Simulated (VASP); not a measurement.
A run of VASP 6.6.1 is set up as follows.

INCAR

```
SYSTEM = Ni
ALGO = Normal ; EDIFF = 1E-6
ENCUT = 520 ; GGA = PE
ISIF = 2 ; ISMEAR = 0
ISPIN = 2 ; LASPH = .TRUE.
LCHARG = .FALSE. ; LMAXMIX = 4
LORBIT = 11 ; LREAL = .FALSE.
LWAVE = .FALSE. ; MAGMOM = 0.75
NBANDS = 15 ; NELM = 150
NUPDOWN = 0.75 ; PREC = Accurate
SIGMA = 0.15
```

KPOINTS

```
k-points
0
G
  24 24 24
  0 0 0
```

POSCAR

```
Ni
1.0
    0.0000000000      1.8589052023      1.8589052023
    1.8589052023      0.0000000000      1.8589052023
    1.8589052023      1.8589052023      0.0000000000
Ni
1
Direct
    0.0000000000      0.0000000000      0.0000000000
```

Potentials or basis: VASP PAW PBE potentials, release 64 (Ni).

Run with:

```bash
$ cat potpaw_PBE.64/Ni/POTCAR > POTCAR
$ mpirun -np 1 vasp_std > vasp.out
```

**Question.** Estimate the pressure.

**Answer.** -21.0 GPa.

Caveat: the cell stands under tension; the total moment is fixed, so each spin has its own Fermi level and the state may be an excited one.

Cost: the PBE single point behind this took 58 s of wall time on one MPI rank of Intel Xeon 6975P-C (Granite Rapids). The host was shared with other jobs.
